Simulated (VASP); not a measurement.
Wanted: the native input for a VASP 6.6.1 run.

| Item | Value |
| --- | --- |
| Task | single point |
| Functional | r2SCAN |
| Potentials or basis | VASP PAW PBE potentials, release 64 (Cu) |
| Cutoff | 660 eV |
| k mesh | 20 × 20 × 20 |
| Occupations | gaussian, width 0.1 eV |
| Spin | no spin polarisation |
| Dipole correction | no |
| Further INCAR settings | ALGO = Normal; EDIFF = 1e-06; NBANDS = 12 |

The system is Cu.

```
Cu
1.0
    -1.41579    1.41579    1.41579
     1.41579   -1.41579    1.41579
     1.41579    1.41579   -1.41579
Cu
1
Cartesian
  0.0000 0.0000 0.0000
```

This isn't the form of Cu at room conditions, which is fcc.

One way to write it, as run:

POSCAR

```
Cu
1.0
   -1.4157857642      1.4157857642      1.4157857642
    1.4157857642     -1.4157857642      1.4157857642
    1.4157857642      1.4157857642     -1.4157857642
Cu
1
Direct
    0.0000000000      0.0000000000      0.0000000000
```

INCAR.step1

```
SYSTEM = Cu
ALGO = Normal ; EDIFF = 1E-5
ENCUT = 660 ; GGA = PE
GGA_COMPAT = .False. ; ISMEAR = 0
LASPH = .True. ; LCHARG = .False.
LREAL = .False. ; LWAVE = .True.
NBANDS = 12 ; NELM = 120
PREC = Accurate ; SIGMA = 0.1
```

INCAR.step2

```
SYSTEM = Cu
ALGO = Normal ; EDIFF = 1E-6
ENCUT = 660 ; GGA_COMPAT = .False.
ISIF = 2 ; ISMEAR = 0
ISTART = 1 ; LASPH = .True.
LCHARG = .False. ; LMIXTAU = .True.
LREAL = .False. ; LWAVE = .False.
METAGGA = R2SCAN ; NBANDS = 12
NELM = 120 ; PREC = Accurate
SIGMA = 0.1
```

KPOINTS

```
k-points
0
Gamma
  20 20 20
  0 0 0
```

Potentials or basis: VASP PAW PBE potentials, release 64 (Cu).

Run with:

```bash
$ cat potpaw_PBE.64/Cu/POTCAR > POTCAR
$ cp INCAR.step1 INCAR
$ mpirun -np 1 vasp_std > vasp.out
$ cp INCAR.step2 INCAR
$ mpirun -np 1 vasp_std > vasp.out
```

It gave:

```json
{
  "Pressure": "2.4 GPa",
  "Band gap on the k mesh": "zero (an odd number of electrons rules out a gap without spin polarisation)"
}
```

Caveat: the PAW data sets were made with another functional, which shifts forces and pressure a little.

It took 3.4 min on 1 thread of Intel Xeon 8481C, on a shared host, peak memory 0.18 GiB.
